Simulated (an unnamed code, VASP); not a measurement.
**ZnCd3O4 in VASP and in the unnamed code**

Contents of INCAR:

```
SYSTEM = ZnCd3O4
PREC = Accurate
ENCUT = 700
EDIFF = 1E-6
ISMEAR = 0
SIGMA = 0.2
LREAL = .False.
LASPH = .True.
NELM = 120
ALGO = Normal
ISIF = 2
LWAVE = .False.
LCHARG = .False.
GGA = PE
NBANDS = 58
GGA_COMPAT = .False.
```

File KPOINTS:

```
regular mesh
0
Gamma
  4 4 4
  0 0 0
```

POSCAR

```
ZnCd3O4
1.0
    4.9987277000      0.0000000000      0.0000000000
    0.0000000000      4.9987277000      0.0000000000
    0.0000000000      0.0000000000      4.9987277000
Zn Cd O
1 3 4
Direct
    0.0000000000      0.0000000000      0.0000000000
    0.0000000000      0.5000000000      0.5000000000
    0.5000000000      0.0000000000      0.5000000000
    0.5000000000      0.5000000000      0.0000000000
    0.7678240000      0.7678240000      0.2321760000
    0.7678240000      0.2321760000      0.7678240000
    0.2321760000      0.7678240000      0.7678240000
    0.2321760000      0.2321760000      0.2321760000
```

Input for the unnamed code:

```yaml
crystal:
  lattice:
    - [4.9987277, 0.0, 0.0]
    - [0.0, 4.9987277, 0.0]
    - [0.0, 0.0, 4.9987277]
  atoms:
    - { symbol: Zn, position: [0.0, 0.0, 0.0] }
    - { symbol: Cd, position: [0.0, 0.5, 0.5] }
    - { symbol: Cd, position: [0.5, 0.0, 0.5] }
    - { symbol: Cd, position: [0.5, 0.5, 0.0] }
    - { symbol: O, position: [0.767824, 0.767824, 0.232176] }
    - { symbol: O, position: [0.767824, 0.232176, 0.767824] }
    - { symbol: O, position: [0.232176, 0.767824, 0.767824] }
    - { symbol: O, position: [0.232176, 0.232176, 0.232176] }
basis:
  ecutwfc: 420
kpoints:
  mp_grid: { grid: [4, 4, 4] }
hamiltonian:
  xc: pbe
scf:
  occupations: { method: gaussian, width: 0.2 }
  lower_state_search: "off"
output:
  forces: true
  stress: true
  eigenvalues: true
```

Alike in both runs: task single point; functional PBE; k mesh 4 × 4 × 4; occupations gaussian, width 0.2 eV; no spin polarisation.

|  | VASP | unnamed code |
| --- | --- | --- |
| version | VASP 6.6.1 | unnamed code |
| potentials or method | VASP PAW PBE potentials, release 64 (Zn, Cd_sv_GW, O) | scalar-relativistic, plane waves, PAW |
| plane-wave cutoff (eV) | 700 | 420 |
| valence electrons in the cell | 96 | 96 |

|  | VASP | unnamed code | unnamed code less VASP |
| --- | --- | --- | --- |
| gap on the k mesh at the Fermi level (eV) | none | none | - |
| pressure (GPa) | 0.1 | 0.0 | -0.08 |
| rms of the force components (eV/Å) | 0.020 | 0.002 | -0.0172 |

Atom by atom the forces differ by 0.017 eV/Å (rms over components). A gap of «none» marks a metal or a gap that the smearing closes.

Cost of the runs:

- unnamed code: 1.1 s of wall time on 4 threads of an AMD EPYC 7R43 (Zen 3), started by `dft run input.yaml --threads 4 --pin off --max-ram 8192MiB --backend cpu --events-out ev --progress --plain --runs-dir out`.

Each time is that of a single run on a shared host, so it is rough. A run may also have computed things that aren't shown. The unnamed code was a development build.
